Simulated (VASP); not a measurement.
Set up this calculation in VASP 6.6.1, as the native input.

```
Task                   : single point
Functional             : PBE
Dispersion             : D3(BJ)
Potentials or basis    : VASP PAW PBE potentials, release 64 (Nb_sv, H)
Cutoff                 : 520 eV
k mesh                 : 3 × 3 × 3
Occupations            : gaussian, width 0.05 eV
Spin                   : no spin polarisation
Dipole correction      : no
Further INCAR settings : LREAL = Auto; ALGO = Normal; EDIFF = 1e-07; NBANDS = 118
```

The structure of Nb16H (a cell with a defect) lies in POSCAR:

```
Nb16H
1.0
    6.6000000000      0.0000000000      0.0000000000
    0.0000000000      6.6000000000      0.0000000000
    0.0000000000      0.0000000000      6.6000000000
Nb H
16 1
Direct
   -0.0000304810      0.0008209414     -0.0004711958
    0.5054694279      0.0060466140     -0.0004673050
   -0.0000300157      0.4991073565     -0.0004719154
   -0.0024963422      0.0000155995      0.4995147632
    0.2515881605      0.2499655420      0.2494583032
    0.5054698935      0.4938791849     -0.0004698199
    0.4982433719     -0.0001122014      0.4995291907
    0.7523236472      0.2499646687      0.2495720687
   -0.0024955805      0.4999143769      0.4995137933
    0.2443555710      0.7499644162      0.2555926373
    0.2515642229      0.2499639948      0.7495977432
    0.4982449705      0.5000407736      0.4995277188
    0.7498505598      0.7499647714      0.2503796594
    0.7523099619      0.2499637123      0.7495082698
    0.2443018902      0.7499619665      0.7433889343
    0.7498396743      0.7499641237      0.7486788586
    0.3748372379      0.7499586688     -0.0005824342
```

One way to write it, as run:

INCAR

```
PREC = Accurate
ENCUT = 520
EDIFF = 1E-7
ISMEAR = 0
SIGMA = 0.05
LREAL = Auto
LASPH = True
NELM = 100
ALGO = Normal
ISIF = 2
LWAVE = False
LCHARG = False
GGA = PE
IVDW = 12
NBANDS = 118
```

KPOINTS

```
Automatic mesh
0
Gamma
  3 3 3
```

Potentials or basis: VASP PAW PBE potentials, release 64 (Nb_sv, H).

Run with:

```bash
$ cat potpaw_PBE.64/Nb_sv/POTCAR potpaw_PBE.64/H/POTCAR > POTCAR
$ mpirun -np 1 vasp_std > vasp.out
```

Results of the run:

The pressure is -4.8 GPa. The largest force is 0.013 eV/Å, the band gap on the k mesh is zero (an odd number of electrons rules out a gap without spin polarisation) and the dispersion energy per atom is -0.707 eV.

Wall time 13 min on 1 thread of Intel(R) Xeon(R) 6975P-C (Granite Rapids) (shared host), peak memory 0.52 GiB.
